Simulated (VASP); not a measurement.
Ru:

```
CELL_PARAMETERS angstrom
2.72003 0.00000 0.00000
-1.36001 2.35561 0.00000
0.00000 0.00000 4.29677
ATOMIC_POSITIONS crystal
Ru 0.33333 0.66667 0.25000
Ru 0.66667 0.33333 0.75000
```

* Program: VASP 6.6.1
* Task: relaxation of cell and atoms
* Functional: LDA
* Potentials or basis: VASP PAW LDA potentials, release 64 (Ru_pv)
* Cutoff: 600 eV
* k mesh: 18 × 18 × 10
* Occupations: gaussian, width 0.1 eV
* Spin: no spin polarisation

At the start: pressure -15.7 GPa; volume 13.77 Å³/atom.

Q: Where does the relaxation end?

A: Over 12 steps the energy falls by 33.2 meV/atom and the volume is 13.12 Å³/atom (-4.7 %); space group P6_3/mmc (No. 194, to 0.1 Å) before and after.

Step by step:
```tsv
step	energy change (eV)	largest force (eV/Å)	pressure (GPa)	volume (Å³)
1	0.0000	0.0000	-15.71	27.53
2	0.7595	0.0000	82.24	22.50
3	-0.0660	0.0000	-0.99	26.31
4	-0.0663	0.0000	-0.24	26.26
5	-0.0663	0.0000	0.08	26.23
6	-0.0663	0.0000	0.12	26.23
7	-0.0663	0.0000	0.10	26.23
8	-0.0663	0.0000	0.10	26.23
9	-0.0663	0.0000	0.11	26.23
10	-0.0663	0.0000	0.11	26.23
11	-0.0663	0.0000	-0.24	26.26
12	-0.0663	0.0000	-0.02	26.24
```

Final structure:
```
CELL_PARAMETERS angstrom
2.67620 0.00000 0.00000
-1.33810 2.31766 0.00000
0.00000 0.00000 4.23044
ATOMIC_POSITIONS crystal
Ru 0.33333 0.66667 0.25000
Ru 0.66667 0.33333 0.75000
```

Run time: the LDA cell relaxation behind this (2 atoms in its input) needed 11 min on one MPI rank of Intel Xeon Platinum 8259CL (Skylake/Cascade Lake). Command: `mpirun -np 1 vasp_std > vasp.out`. The host was shared, so the time is rough.
